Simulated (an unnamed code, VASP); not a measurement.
# KCl: VASP beside the unnamed code

```xyz
2
Lattice="0.0000 3.1561 3.1245 3.1561 0.0000 3.1245 3.1561 3.1561 0.0000" Properties=species:S:1:pos:R:3 pbc="T T T"
K     0.0000    0.0000    0.0000
Cl    3.1561    3.1561    3.1245
```

Change from the starting cell: zz strain of -1 %.

Alike in both runs: task single point; functional LDA; k mesh 7 × 7 × 7; occupations fermi-dirac, width 0.03 eV; no spin polarisation.

|  | VASP | unnamed code |
| --- | --- | --- |
| version | VASP 6.6.1 | unnamed code |
| potentials or method | VASP PAW LDA potentials, release 64 (K_sv, Cl), cutoff 520 eV | all-electron LAPW, scalar-relativistic |

```csv
,VASP,unnamed code,unnamed code less VASP
gap on the k mesh at the Fermi level (eV),4.75,4.74,-0.003
pressure (GPa),-1.9,-1.9,-0.03
"traceless stress, the component that is largest in VASP (GPa)",0.20,0.20,-0.006
```

LDA's correlation is that of Perdew and Zunger in VASP and of Perdew and Wang (1992) in the unnamed code. The unnamed code ran all-electron here, and VASP with PAW potentials.

Run times:

- unnamed code: 11 s of wall time on 1 thread of an Arm Neoverse N1, started by `dft run input.yaml --threads 1 --pin off --max-ram 3072MiB --backend cpu --events-out ev --progress --plain --runs-dir out`.

Each time is that of a single run on a shared host, so it is rough. A run may also have computed things that aren't shown. The unnamed code was a development build. These times show the scale of the cost.
